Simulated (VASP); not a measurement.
GeSb2Te4, 21 atoms in the cell. The cell holds a disordered packing, 21 atoms: a = 8.599 Å, b = 8.793 Å, c = 9.250 Å, α = 88.18°, β = 92.61°, γ = 86.98°. 

```yaml
Program: VASP 6.6.1
Task: single point
Functional: PBE
Potentials_or_basis: VASP PAW PBE potentials, release 64 (Ge_d, Sb, Te)
Cutoff: 410 eV
k_mesh: 1 × 1 × 1, shifted
Occupations: fermi-dirac, width 0.1896 eV
Spin: no spin polarisation
Dipole_correction: no
Further_INCAR_settings: ALGO = Normal; EDIFF = 1e-06; NBANDS = 88; ISYM = 0
```

Potentials or basis: VASP PAW PBE potentials, release 64 (Ge_d, Sb, Te).

Run with:

```sh
$ cat potpaw_PBE.64/Ge_d/POTCAR potpaw_PBE.64/Sb/POTCAR potpaw_PBE.64/Te/POTCAR > POTCAR
$ mpirun -np 1 vasp_std > vasp.out
```

Hardware: 1 thread of Intel(R) Xeon(R) Processor (Emerald Rapids), on a shared host.

Task: How long does it take, and how much memory?

Result: Run time: 99 s on 1 thread of Intel(R) Xeon(R) Processor (Emerald Rapids) (shared host), peak memory 0.49 GiB. Counts: scf iterations 16, k points 1.
